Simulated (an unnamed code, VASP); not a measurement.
# One calculation of NiSb, two programs

```
Sb Ni
1.0
     3.92555    0.00000    0.00000
    -1.96277    3.39963    0.00000
     0.00000    0.00000    5.14530
Sb Ni
2 2
Cartesian
  0.0000 2.2664 1.2863
  1.9628 1.1332 3.8590
  0.0000 0.0000 0.0000
  0.0000 0.0000 2.5726
```

Alike in both runs: functional r2SCAN; k mesh 6 × 6 × 4; occupations gaussian, width 0.1 eV; no spin polarisation.

The unnamed code relaxed the structure, and its values are those at the end. VASP's run is a single point on that final structure, the one shown.

|  | VASP | unnamed code |
| --- | --- | --- |
| version | VASP 6.6.1 | unnamed code |
| potentials or method | VASP PAW PBE potentials, release 64 (Sb, Ni) | scalar-relativistic, plane waves, PAW |
| plane-wave cutoff (eV) | 520 | 500 |
| valence electrons in the cell | 30 | 66 |

|  | VASP | unnamed code | unnamed code less VASP |
| --- | --- | --- | --- |
| gap on the k mesh at the Fermi level (eV) | none | none | - |
| pressure (GPa) | -0.1 | -0.1 | +0.02 |

VASP's potentials were made for PBE, not for r2SCAN. A gap of «none» marks a metal or a gap that the smearing closes. VASP's potentials hold 30 valence electrons a cell and the unnamed code's 66, so a difference there can come from the potentials and not from the codes.

Neither program's run includes spin-orbit coupling.

How long it took:

|  | unnamed code | VASP |
| --- | --- | --- |
| wall time | 43 s | not given |
| run on | 1 thread | 1 core |
| processor | Arm Neoverse V2 | Intel Xeon 6975P-C (Granite Rapids) |
| launch command | `dft run input.yaml --threads 1 --pin off --max-ram 2560MiB --backend cpu --events-out ev --progress --plain --runs-dir out` | `mpirun -np 1 vasp_std > vasp.out` |

Each time is that of a single run on a host shared with other jobs, which can slow it. The unnamed code's time covers its whole relaxation, of 5 steps. The unnamed code was a development build. These times show the scale of the cost.
